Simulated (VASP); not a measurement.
# Mn2Se: single point with PBE

Mn2Se:

```xyz
3
Lattice="-1.6703 1.6703 3.4573 1.6703 -1.6703 3.4573 1.6703 1.6703 -3.4573" Properties=species:S:1:pos:R:3 pbc="T T T"
Mn    0.0000    0.0000    4.5916
Mn    0.0000    0.0000    2.3230
Se    0.0000    0.0000    0.0000
```

| Property | Result |
| --- | --- |
| Program | VASP 6.6.1 |
| Task | single point |
| Functional | PBE |
| Potentials or basis | VASP PAW PBE potentials, release 64 (Mn_pv, Se) |
| Cutoff | 520 eV |
| k mesh | 20 × 20 × 20 |
| Occupations | gaussian, width 0.1 eV |
| Spin | no spin polarisation |
| Dipole correction | no |
| Further INCAR settings | ALGO = Normal; EDIFF = 1e-07; NBANDS = 23 |

| Item | Value |
| --- | --- |
| Pressure | 0.3 GPa |
| Largest force | 0.008 eV/Å |
| Band gap on the k mesh | zero (bands 16 and 17 overlap by 0.57 eV) |

Forces in eV/Å, atoms in the order of the input:
```
Mn   0.000  0.000  0.008
Mn   0.000  0.000 -0.008
Se   0.000  0.000  0.000
```

Stress tensor (GPa, compression positive):
```
0.11 0.00 0.00
0.00 0.11 0.00
0.00 0.00 0.56
```

Levels at points of the mesh, in eV from the Fermi level:
```tsv
k point	band 12	band 13	band 14	band 15	band 16	band 17	band 18	band 19	band 20	band 21
(0.00, 0.00, 0.00)	-2.20	-1.71	-1.01	-0.56	-0.56	0.36	0.75	1.97	1.97	3.58
(0.50, 0.00, 0.00)	-2.31	-1.75	-0.81	-0.34	-0.19	0.29	0.37	0.65	2.11	3.26
(0.50, 0.50, 0.00)	-2.13	-1.99	-0.73	-0.24	-0.15	-0.01	0.23	1.63	1.84	2.59
(0.50, 0.50, 0.50)	-2.95	-1.48	-1.48	-1.28	-0.11	0.15	0.19	0.19	0.26	4.06
```

It took 4.9 min on 1 thread of Intel(R) Xeon(R) Platinum 8488C (Sapphire Rapids), on a shared host, peak memory 0.59 GiB.

Caveat: the run has no spin polarisation. Spin polarisation is off, so any magnetic state and its effect on volume and gap are missing.
